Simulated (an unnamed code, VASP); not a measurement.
## Ga27As27H in VASP and in the unnamed code

```xyz
55
Lattice="0.0000 8.4805 8.4805 8.4805 0.0000 8.4805 8.4805 8.4805 0.0000" Properties=species:S:1:pos:R:3 pbc="T T T"
Ga    0.0438   -0.0242    0.0389
Ga    2.8630    2.7968    0.0396
Ga    5.5946    5.7271    0.1005
Ga    2.8753   -0.0358    2.8709
Ga    5.6855    2.8137    2.8723
Ga    8.5081    5.6346    2.8715
Ga    5.7001   -0.0276    5.6968
Ga    8.5225    2.7996    5.6872
Ga   11.3479    5.6204    5.6953
Ga    0.0434    2.7971    2.8595
Ga    2.8506    5.6617    2.8447
Ga    5.6591    8.4709    2.8450
Ga    2.8778    2.8121    5.6817
Ga    5.6865    5.6338    5.6822
Ga    8.5073    8.4443    5.6808
Ga    5.6914    2.7971    8.5160
Ga    8.5221    5.6288    8.5188
Ga   11.2707    8.5320    8.4964
Ga    0.1056    5.7263    5.5895
Ga    2.8506    8.4710    5.6545
Ga    5.5944   11.2155    5.5896
Ga    2.8766    5.6364    8.5034
Ga    5.6857    8.4443    8.5033
Ga    8.4398   11.3618    8.4359
Ga    5.7010    5.6196   11.3454
Ga    8.5019    8.5319   11.2658
Ga   11.2689   11.2992   11.2652
As    1.4617    1.3778    1.4582
As    4.2583    4.2168    1.4661
As    7.1044    7.0627    1.4670
As    4.2870    1.3812    4.2816
As    7.1041    4.2173    4.2824
As    9.9381    7.0340    4.2819
As    7.1143    1.3863    7.1076
As    9.9339    4.2085    7.1089
As   12.6764    7.1234    7.1086
As    1.4724    4.2163    4.2539
As    4.2702    7.0507    4.2655
As    7.1039    9.8498    4.2533
As    4.2867    4.2173    7.0999
As    7.1040    7.0335    7.0999
As    9.8510    9.9499    7.0562
As    7.1118    4.2069    9.9292
As    9.9112    7.0837    9.9062
As   12.7181    9.8907    9.9062
As    1.4716    7.0627    7.0986
As    4.2581    9.8502    7.0999
As    6.5920   13.2098    6.5870
As    4.2879    7.0338    9.9350
As    7.0604    9.9500    9.8471
As    9.8519   12.7409    9.8464
As    7.1139    7.1245   12.6735
As    9.9109    9.8905   12.7146
As   12.6769   12.6872   12.6731
H    14.1719   14.1112   14.1662
```

Alike in both runs: task single point; functional PBE; k mesh 1 × 1 × 1; occupations gaussian, width 0.05 eV; collinear spin.

```csv
,VASP,unnamed code
version,VASP 6.6.1,unnamed code
potentials or method,"VASP PAW PBE potentials, release 64 (Ga_d, As, H)","scalar-relativistic, plane waves, PAW"
plane-wave cutoff (eV),520,420
valence electrons in the cell,487,757
```

The unnamed code gave:

| Quantity | Value |
| --- | --- |
| gap on the k mesh at the Fermi level (eV) | 0.08 |
| rms of the force components (eV/Å) | 0.006 |
| net moment per atom (μB) | 0.01 |
| size of the moment on the site where the two differ most (μB) | 0.05 |

Problem. Which values does VASP return?

Solution. gap on the k mesh at the Fermi level (eV): 0.08; rms of the force components (eV/Å): 0.010; net moment per atom (μB): 0.01; size of the moment on the site where the two differ most (μB): 0.08.

Site moments also hang on the region over which each program counts them. Atom by atom the forces differ by 0.008 eV/Å (rms over components). With one functional, cell and mesh, what is left measures potentials, basis and numerics. VASP's potentials hold 487 valence electrons a cell and the unnamed code's 757, so a difference there can come from the potentials and not from the codes. The unnamed code's warnings: moment headroom below auto, stability check not made.

How long it took:

|  | VASP | unnamed code |
| --- | --- | --- |
| wall time | not given | 36 s |
| run on | 4 cores (one MPI rank each) | 8 threads |
| processor | Intel Xeon Platinum 8259CL (Skylake/Cascade Lake) | Arm Neoverse V1 |
| launch command | `mpirun -np 4 vasp_gam > vasp.out` | `dft run input.yaml --threads 8 --pin off --max-ram 16384MiB --backend cpu --events-out ev --progress --plain --runs-dir out` |

Each run was timed once on a shared host, so it is rough. A time includes anything else that the run computed. The unnamed code was a development build.
